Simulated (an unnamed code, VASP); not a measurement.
**LaScN2 in VASP and in the unnamed code**

File POSCAR:

```
LaScN2
1.0
    3.8336152438      0.0000000000      0.0000000000
   -1.9168076219      3.3080990329      0.0000000000
    0.0000000000      0.0000000000      5.7195678437
Sc La N
1 1 2
Direct
    0.3331692444      0.6663384888     -0.0038998915
    0.6670361930      0.3340723860      0.4761261566
    0.3332246186      0.6664492372      0.3524637257
    0.6665699440      0.3331398880      0.9253100092
```

Contents of INCAR.step1:

```
SYSTEM = LaScN2
PREC = Accurate
ENCUT = 910
ISMEAR = 0
SIGMA = 0.01
LREAL = .FALSE.
LASPH = .TRUE.
NELM = 200
NBANDS = 24
GGA = PE
ALGO = Normal
EDIFF = 1E-5
LWAVE = .TRUE.
LCHARG = .FALSE.
GGA_COMPAT = .FALSE.
LMAXMIX = 6
```

File INCAR.step2:

```
SYSTEM = LaScN2
PREC = Accurate
ENCUT = 910
EDIFF = 1E-6
ISMEAR = 0
SIGMA = 0.01
LREAL = .FALSE.
LASPH = .TRUE.
NELM = 200
ALGO = Normal
ISIF = 2
LWAVE = .FALSE.
LCHARG = .FALSE.
METAGGA = R2SCAN
LMIXTAU = .TRUE.
NBANDS = 24
ISTART = 1
GGA_COMPAT = .FALSE.
LMAXMIX = 6
```

The input KPOINTS:

```
Automatic mesh
0
G
  12 12 4
  0 0 0
```

Input for the unnamed code:

```yaml
crystal:
  lattice:
    - [3.8336152438, 0.0, 0.0]
    - [-1.9168076219, 3.3080990329, 0.0]
    - [0.0, 0.0, 5.7195678437]
  atoms:
    - { symbol: Sc, position: [0.3331692444, 0.6663384888, -0.0038998915] }
    - { symbol: La, position: [0.667036193, 0.334072386, 0.4761261566] }
    - { symbol: "N", position: [0.3332246186, 0.6664492372, 0.3524637257] }
    - { symbol: "N", position: [0.666569944, 0.333139888, 0.9253100092] }
kpoints:
  mp_grid: { grid: [12, 12, 4] }
  band_path:
    path:
      - [0.0, 0.0, 0.0]
      - [0.5, 0.0, 0.0]
      - [0.3333333333, 0.3333333333, 0.0]
      - [0.0, 0.0, 0.5]
      - [0.5, 0.0, 0.5]
      - [0.3333333333, 0.3333333333, 0.5]
      - [0.0, 0.5, 0.0]
    npoints: 1
hamiltonian:
  xc: r2scan
scf:
  occupations: { method: fixed }
  n_extra_bands: 5
output:
  forces: true
  stress: true
  eigenvalues: true
```

Change from the starting cell: uniaxial_x strain +0.4%.

Alike in both runs: task single point; functional r2SCAN; k mesh 12 × 12 × 4; no spin polarisation.

|  | VASP | unnamed code |
| --- | --- | --- |
| version | VASP 6.6.1 | unnamed code |
| potentials or method | VASP PAW PBE potentials, release 64 (Sc_sv, La, N_h) | plane waves, PAW |
| plane-wave cutoff (eV) | 910 | 500 |
| occupations | gaussian, width 0.01 eV | fixed |
| valence electrons in the cell | 32 | 32 |

```tsv
	VASP	unnamed code	unnamed code less VASP
gap on the k mesh at the Fermi level (eV)	2.35	2.34	-0.011
rms of the force components (eV/Å)	0.042	0.002	-0.0395
```

VASP's potentials were made for PBE, not for r2SCAN. Atom by atom the forces differ by 0.042 eV/Å (rms over components).

Spin-orbit coupling is off throughout. Noted on VASP's run: the cutoff is under 1.25 times that of the potentials, so the pressure is a little rough.

Cost of the runs:

|  | VASP | unnamed code |
| --- | --- | --- |
| wall time | not given | 38 s |
| run on | 1 core | 4 threads |
| processor | Intel Xeon Platinum 8375C (Ice Lake) | not recorded |
| launch command | `mpirun -np 1 vasp_std > vasp.out` | `dft run input.yaml --threads 4 --pin off --max-ram 3686MiB --backend cpu --events-out ev --progress --plain --runs-dir out` |

Each time is that of a single run on a host shared with other jobs, which can slow it. A time includes anything else that the run computed. The unnamed code was a development build. These times show the scale of the cost.
